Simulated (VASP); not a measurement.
A run of VASP 6.6.1:

Contents of POSCAR:

```
NbFeF6
1.0
    2.6772636500      1.5457207700      4.6339219800
   -2.6772636500      1.5457207700      4.6339219800
    0.0000000000     -3.0914415300      4.6339219800
F Fe Nb
6 1 1
Direct
    0.3454000000      0.1687000000      0.7457000000
    0.7457000000      0.3454000000      0.1687000000
    0.1687000000      0.7457000000      0.3454000000
    0.6546000000      0.8313000000      0.2543000000
    0.2543000000      0.6546000000      0.8313000000
    0.8313000000      0.2543000000      0.6546000000
    0.0000000000      0.0000000000      0.0000000000
    0.5000000000      0.5000000000      0.5000000000
```

Contents of INCAR.step1:

```
SYSTEM = NbFeF6
PREC = Accurate ; ENCUT = 520
ISMEAR = 0 ; SIGMA = 0.0107
LREAL = .FALSE. ; LASPH = .TRUE.
NELM = 150 ; ISPIN = 2
MAGMOM = 0 0 0 0 0 0 3.6 0 ; LMAXMIX = 4
NBANDS = 46 ; NELECT = 62.0
GGA = PE ; ALGO = Normal
EDIFF = 1E-4 ; LWAVE = .TRUE.
LCHARG = .FALSE.
```

Contents of INCAR.step2:

```
SYSTEM = NbFeF6
PREC = Accurate ; ENCUT = 520
EDIFF = 1E-6 ; ISMEAR = 0
SIGMA = 0.0107 ; LREAL = .FALSE.
LASPH = .TRUE. ; NELM = 150
ALGO = Normal ; ISIF = 2
LWAVE = .FALSE. ; LCHARG = .FALSE.
ISPIN = 2 ; MAGMOM = 0 0 0 0 0 0 3.6 0
LORBIT = 11 ; LMAXMIX = 4
METAGGA = R2SCAN ; LMIXTAU = .TRUE.
NBANDS = 46 ; NELECT = 62.0
ISTART = 1
```

File KPOINTS:

```
regular mesh
0
G
  4 4 4
  0 0 0
```

Potentials or basis: VASP PAW PBE potentials, release 64 (F, Fe, Nb_sv).

The run is started by

```bash
$ cat potpaw_PBE.64/F/POTCAR potpaw_PBE.64/Fe/POTCAR potpaw_PBE.64/Nb_sv/POTCAR > POTCAR
$ cp INCAR.step1 INCAR
$ mpirun -np 1 vasp_std > vasp.out
$ cp INCAR.step2 INCAR
$ mpirun -np 1 vasp_std > vasp.out
```

Hardware: 1 thread of Intel(R) Xeon(R) 6975P-C (Granite Rapids) (shared host).

Problem. Estimate the wall time of this run.

Solution. Wall time 7.9 min on 1 thread of Intel(R) Xeon(R) 6975P-C (Granite Rapids), on a shared host, peak memory 0.4 GiB. Counts: k points 14.
